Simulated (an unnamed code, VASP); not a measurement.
InP: VASP beside the unnamed code

```
CELL_PARAMETERS angstrom
0.00000 2.93943 2.93943
2.93943 0.00000 2.93943
2.93943 2.93943 0.00000
ATOMIC_POSITIONS crystal
In 0.00000 0.00000 0.00000
P 0.25000 0.25000 0.25000
```

Alike in both runs: functional PBEsol; k mesh 10 × 10 × 10; occupations gaussian, width 0.02 eV; no spin polarisation.

The unnamed code relaxed the structure, and its values are those at the end. VASP's run is a single point on that final structure, the one shown.

|  | VASP | unnamed code |
| --- | --- | --- |
| version | VASP 6.6.1 | unnamed code |
| potentials or method | VASP PAW PBE potentials, release 64 (In_d, P) | scalar-relativistic, plane waves, PAW |
| plane-wave cutoff (eV) | 500 | 600 |
| valence electrons in the cell | 18 | 18 |

```tsv
	VASP	unnamed code	unnamed code less VASP
gap on the k mesh at the Fermi level (eV)	0.57	0.56	-0.001
least direct gap on the mesh (eV)	0.57	0.56	-0.001
pressure (GPa)	0.0	0.0	+0.03
```

VASP's potentials were made for PBE, not for PBEsol, and the unnamed code warns of the same on its side. The functional is the same, so the differences come from potentials, cutoffs and numerics.

Run times:

|  | VASP | unnamed code |
| --- | --- | --- |
| wall time | not given | 14 s |
| run on | 1 core | 2 threads |
| processor | Intel Xeon Platinum 8259CL (Skylake/Cascade Lake) | Intel Xeon at 2.3 GHz |
| launch command | `mpirun -np 1 vasp_std > vasp.out` | `dft run input.yaml --threads 2 --pin off --max-ram 6144MiB --backend cpu --events-out ev --progress --plain --runs-dir out` |

Each run was timed once on a shared host, so it is rough. The unnamed code's time covers its whole relaxation, of 4 steps. The unnamed code was a development build. These times show the scale of the cost.
